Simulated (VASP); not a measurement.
# BiB (CsCl type) (Pm-3m) in VASP: single point with PBE

Aim: the single point of BiB (CsCl type) with PBE.

Everything below comes from runs of VASP 6.6.1. Logs are shortened: lines on timing, memory, paths and dates and some standing lists are left out, and cuts for length are marked.

### Step 1. The cell of the first run

Symmetry: Pm-3m, No. 221, cubic system. Conventional cell: a = 2.804 Å, b = 2.804 Å, c = 2.804 Å, α = 90.00°, β = 90.00°, γ = 90.00°. B (site symmetry m-3m) has 8 Bi at 2.43 Å and 6 B at 2.80 Å within 3.2 Å. Within 3.2 Å of Bi (site symmetry m-3m) lie 8 B at 2.43 Å and 6 Bi at 2.80 Å.

### Step 2. Single point, PBE

Contents of INCAR:

```
SYSTEM = BiB
  ALGO = Normal
  EDIFF = 1E-6
  ENCUT = 500
  GGA = PE
  GGA_COMPAT = .FALSE.
  ISIF = 2
  ISMEAR = -1
  LASPH = .TRUE.
  LCHARG = .FALSE.
  LREAL = .FALSE.
  LWAVE = .FALSE.
  NBANDS = 16
  NELM = 120
  PREC = Accurate
  SIGMA = 0.05
```

Contents of KPOINTS:

```
k-points
0
G
  13 13 13
  0 0 0
```

Contents of POSCAR:

```
BiB
1.0
    2.8039901022      0.0000000000      0.0000000000
    0.0000000000      2.8039901022      0.0000000000
    0.0000000000      0.0000000000      2.8039901022
B Bi
1 1
Direct
    0.0000000000      0.0000000000      0.0000000000
    0.5000000000      0.5000000000      0.5000000000
```

Potentials or basis: VASP PAW PBE potentials, release 64 (B, Bi_d).

Started as:

```
$ cat potpaw_PBE.64/B/POTCAR potpaw_PBE.64/Bi_d/POTCAR > POTCAR
$ mpirun -np 1 vasp_std > vasp.out
```

OUTCAR:

```text
SYSTEM = BiB
   EDIFF = 1E-6
   ENCUT = 500
   GGA = PE
   ISIF = 2
   ISMEAR = -1
   LASPH = .TRUE.
   LREAL = .FALSE.
   NELM = 120
   PREC = Accurate

 ion  position               nearest neighbor table
   1  0.000  0.000  0.000-   2 2.43   2 2.43   2 2.43   2 2.43   2 2.43   2 2.43   2 2.43   2 2.43

   2  0.500  0.500  0.500-   1 2.43   1 2.43   1 2.43   1 2.43   1 2.43   1 2.43   1 2.43   1 2.43

  LATTYP: Found a simple cubic cell.
 ALAT       =     2.8039901022

  Lattice vectors:

 A1 = (   2.8039901022,   0.0000000000,   0.0000000000)
 A2 = (   0.0000000000,   2.8039901022,   0.0000000000)
 A3 = (   0.0000000000,   0.0000000000,   2.8039901022)

Analysis of symmetry for initial positions (statically):
=====================================================================
 Subroutine PRICEL returns:
 Original cell was already a primitive cell.

 Routine SETGRP: Setting up the symmetry group for a
 simple cubic supercell.

 Subroutine GETGRP returns: Found 48 space group operations
 (whereof 48 operations were pure point group operations)
 out of a pool of 48 trial point group operations.

The static configuration has the point symmetry O_h .

Analysis of symmetry for dynamics (positions and initial velocities):
=====================================================================
 Subroutine PRICEL returns:
 Original cell was already a primitive cell.

 Routine SETGRP: Setting up the symmetry group for a
 simple cubic supercell.

 Subroutine GETGRP returns: Found 48 space group operations
 (whereof 48 operations were pure point group operations)
 out of a pool of 48 trial point group operations.

The dynamic configuration has the point symmetry O_h .

 Subroutine INISYM returns: Found 48 space group operations
 (whereof 48 operations are pure point group operations),
 and found     1 'primitive' translations

----------------------------------------------------------------------------------------

                                     Primitive cell

  volume of cell :      22.0460

  direct lattice vectors                    reciprocal lattice vectors
     2.803990102  0.000000000  0.000000000     0.356634640  0.000000000  0.000000000
     0.000000000  2.803990102  0.000000000     0.000000000  0.356634640  0.000000000
     0.000000000  0.000000000  2.803990102     0.000000000  0.000000000  0.356634640

  length of vectors
     2.803990102  2.803990102  2.803990102     0.356634640  0.356634640  0.356634640

  position of ions in fractional coordinates (direct lattice)
[... 73 lines left out ...]
   ISPIN  =      1    spin polarized calculation?
   LNONCOLLINEAR =      F non collinear calculations
   LSORBIT =      F    spin-orbit coupling
   LASPH  =      T    aspherical Exc in radial PAW
   ENCUT  =  500.0 eV  36.75 Ry    6.06 a.u.   5.11  5.11  5.11*2*pi/ulx,y,z
   NELM   =    120;   NELMIN=  2; NELMDL= -5     # of ELM steps
   EDIFF  = 0.1E-05   stopping-criterion for ELM
   LREAL  =      F    real-space projection
   EDIFFG = 0.1E-04   stopping-criterion for IOM
   NSW    =      0    number of steps for IOM
   IBRION =     -1    ionic relax: 0-MD 1-quasi-New 2-CG
   NFREE  =      0    steps in history (QN), initial steepest desc. (CG)
   ISIF   =      2    stress and relaxation
   ISYM   =      2    0-nonsym 1-usesym 2-fastsym
   POTIM  = 0.5000    time-step for ionic-motion
   TEBEG  =    0.0;   TEEND  =   0.0 temperature during run
   PSTRESS=    0.0 pullay stress
   NELECT =      18.0000    total number of electrons
   NUPDOWN=      -1.0000    fix difference up-down
   EMIN   =  10.00;   EMAX   =-10.00  energy-range for DOS
   EFERMI =   0.00;   METHOD = LEGACY
   ISMEAR =    -1;   SIGMA  =   0.05  broadening in eV -4-tet -1-fermi 0-gaus
   EFERMI_NEDOS =   21; number of points for ismear=-14 and -15
   IALGO  =     38    algorithm
   IMIX   =      4    mixing-type and parameters
     AMIX     =   0.40;   BMIX     =  1.00
     AMIX_MAG =   1.60;   BMIX_MAG =  1.00
  volume/ion in A,a.u.               =      11.02        74.39
  Fermi-wavevector in a.u.,A,eV,Ry     =   1.530110  2.891488 31.854439  2.341235
  Thomas-Fermi vector in A             =   2.637638
   LORBIT       =      0    0 simple, 1 ext, 2 COOP (PROOUT), +10 PAW based schemes
   GGA     = PE    functional components
   LHFCALC =     F    Hartree Fock is set to
   AEXX    =    0.0000 exact exchange contribution
   IVDW    =     0    specifies the selected vdW correction
   LEPSILON=     F    determine dielectric tensor
   LRPA    =     F    only Hartree local field effects (RPA)
 non-spin polarized calculation
  energy-cutoff  :      500.00
  volume of cell :       22.05
 maximum number of plane-waves:       587
   NGX = 11   NGY = 11   NGZ = 11

 number of electron      17.9999996 magnetization

 Free energy of the ion-electron system (eV)
  ---------------------------------------------------
  ext. energy  EPLUGINS =         0.00000000
  ---------------------------------------------------
  free energy    TOTEN  =        -3.42671154 eV

  energy without entropy =       -3.42359135  energy(sigma->0) =       -3.42515145

 E-fermi :  16.3931     XC(G=0): -13.6391

 val. band max:       16.3478876998   @ k =   0.3846   0.3846   0.3846
 cond. band min:      16.4485818384   @ k =   0.4615   0.4615   0.2308
 fundamental gap:      0.1006941386
 Fermi energy:        16.3930970229

 k-point     1 :       0.0000    0.0000    0.0000
  band No.  band energies     occupation
      1      -8.4525      2.00000
      2      -8.4525      2.00000
      3      -7.1510      2.00000
      4      -7.1510      2.00000
      5      -7.1510      2.00000
      6      -3.3690      2.00000
[... 433 lines left out ...]
      3      -7.4549      2.00000
      4      -7.3685      2.00000
      5      -7.2229      2.00000
      6       1.7490      2.00000
[... 8 lines left out ...]
     15      31.8816      0.00000
     16      33.5498      0.00000

 [... further k-points ...]
[... 5 lines left out ...]
  --------------------------------------------------------------------------------------
  -------------------------------------------------------------------------------------
  Total       18.3008287     18.3008287     18.3008287      0.0000000     -0.0000000     -0.0000000
  in kB     1330.0008198   1330.0008198   1330.0008198      0.0000000     -0.0000000     -0.0000000
  external PRESSURE =    1330.0008198 kB  Pullay stress =       0.0000000 kB

 VOLUME and BASIS-vectors are now :
 -----------------------------------------------------------------------------
  energy-cutoff  :      500.00
  volume of cell :       22.05
      direct lattice vectors                 reciprocal lattice vectors
     2.803990102  0.000000000  0.000000000     0.356634640  0.000000000  0.000000000
     0.000000000  2.803990102  0.000000000     0.000000000  0.356634640  0.000000000
     0.000000000  0.000000000  2.803990102     0.000000000  0.000000000  0.356634640

 POSITION                                       TOTAL-FORCE (eV/Angst)
 -----------------------------------------------------------------------------------
      0.00000      0.00000      0.00000         0.000000      0.000000      0.000000
      1.40200      1.40200      1.40200         0.000000      0.000000      0.000000
 -----------------------------------------------------------------------------------
    total drift:                               -0.000000      0.000000     -0.000000

  FREE ENERGIE OF THE ION-ELECTRON SYSTEM (eV)
  ---------------------------------------------------
  free  energy   TOTEN  =        -3.4267115449 eV

  energy  without entropy=       -3.4235913522  energy(sigma->0) =       -3.42515145
```

OSZICAR:

```text
N       E                     dE             d eps       ncg     rms          rms(c)
DAV:   1     0.131256791801E+03    0.13126E+03   -0.99840E+03  2736   0.158E+03
DAV:   2     0.224233750851E+01   -0.12901E+03   -0.12416E+03  2992   0.367E+02
DAV:   3    -0.412700010942E+01   -0.63693E+01   -0.62975E+01  3368   0.768E+01
DAV:   4    -0.422951961666E+01   -0.10252E+00   -0.10250E+00  3448   0.980E+00
DAV:   5    -0.423284597526E+01   -0.33264E-02   -0.33263E-02  3744   0.170E+00    0.385E+00
DAV:   6    -0.350610502488E+01    0.72674E+00   -0.10540E+00  3600   0.128E+01    0.139E+00
DAV:   7    -0.343799877731E+01    0.68106E-01   -0.22303E-01  3760   0.343E+00    0.563E-01
DAV:   8    -0.342724555256E+01    0.10753E-01   -0.15376E-02  3592   0.178E+00    0.819E-02
DAV:   9    -0.342677881096E+01    0.46674E-03   -0.10542E-03  3936   0.577E-01    0.389E-02
DAV:  10    -0.342671481342E+01    0.63998E-04   -0.15559E-04  3512   0.179E-01    0.120E-02
DAV:  11    -0.342671253386E+01    0.22796E-05   -0.10580E-05  4120   0.453E-02    0.247E-03
DAV:  12    -0.342671153116E+01    0.10027E-05   -0.31052E-07  2280   0.736E-03    0.357E-04
DAV:  13    -0.342671154494E+01   -0.13782E-07   -0.70835E-08  2144   0.328E-03
   1 F= -.34267115E+01 E0= -.34251514E+01  d E =-.312019E-02
```

Run time: 18 s. Hardware: 1 thread of Intel Xeon 8481C, shared host; peak memory 0.15 GiB.

Results:

```
Free energy            : -3.4267 eV
Pressure               : 133.0 GPa
Band gap on the k mesh : zero (bands 9 and 10 overlap by 6.01 eV)
```

Levels at points of the mesh, in eV from the Fermi level:
| k point | band 6 | band 7 | band 8 | band 9 | band 10 | band 11 | band 12 | band 13 |
| --- | --- | --- | --- | --- | --- | --- | --- | --- |
| (0.00, 0.00, 0.00) | -19.76 | -1.90 | -1.90 | -1.90 | 1.68 | 6.66 | 6.66 | 14.18 |

Caveat: the cell stands under pressure; spin-orbit coupling is left out, which moves the levels of the heavy elements.

The gap in the log of VASP goes by the Fermi energy; the results here count the filled bands.